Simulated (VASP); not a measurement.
Set up this calculation in VASP 6.6.1, as the native input.

```yaml
Task: single point
Functional: PBE
Potentials_or_basis: VASP PAW PBE potentials, release 64 (Na_pv, Cl)
Cutoff: 500 eV
k_mesh: 4 × 4 × 4
Occupations: gaussian, width 0.01 eV
Spin: no spin polarisation
Dipole_correction: no
Further_INCAR_settings: ALGO = Normal; EDIFF = 1e-06; NBANDS = 14
```

The structure of NaCl lies in POSCAR:

```
NaCl
1.0
    3.4595458397      0.0000000000      0.0000000000
    0.0000000000      3.4595458397      0.0000000000
    0.0000000000      0.0000000000      3.4595458397
Na Cl
1 1
Direct
    0.0000000000      0.0000000000      0.0000000000
    0.5000000000      0.5000000000      0.5000000000
```

One way to write it, as run:

INCAR

```
  ALGO = Normal
  EDIFF = 1E-6
  ENCUT = 500
  GGA = PE
  GGA_COMPAT = False
  ISIF = 2
  ISMEAR = 0
  LASPH = True
  LCHARG = True
  LELF = True
  LREAL = False
  LVHAR = True
  LWAVE = False
  NBANDS = 14
  NELM = 120
  PREC = Accurate
  SIGMA = 0.01
```

KPOINTS

```
k-points
0
Gamma
  4 4 4
```

Potentials or basis: VASP PAW PBE potentials, release 64 (Na_pv, Cl).

Launch:

```sh
$ cat potpaw_PBE.64/Na_pv/POTCAR potpaw_PBE.64/Cl/POTCAR > POTCAR
$ mpirun -np 1 vasp_std > vasp.out
```

Results of the run:

The pressure is 1.2 GPa and the band gap on the k mesh is 4.10 eV (least direct gap 4.62 eV).

Caveat: the k points lie up to 0.45 Å⁻¹ apart.

It took 3.1 s on 1 thread of Intel(R) Xeon(R) 6975P-C (Granite Rapids) (shared host), peak memory 0.14 GiB.
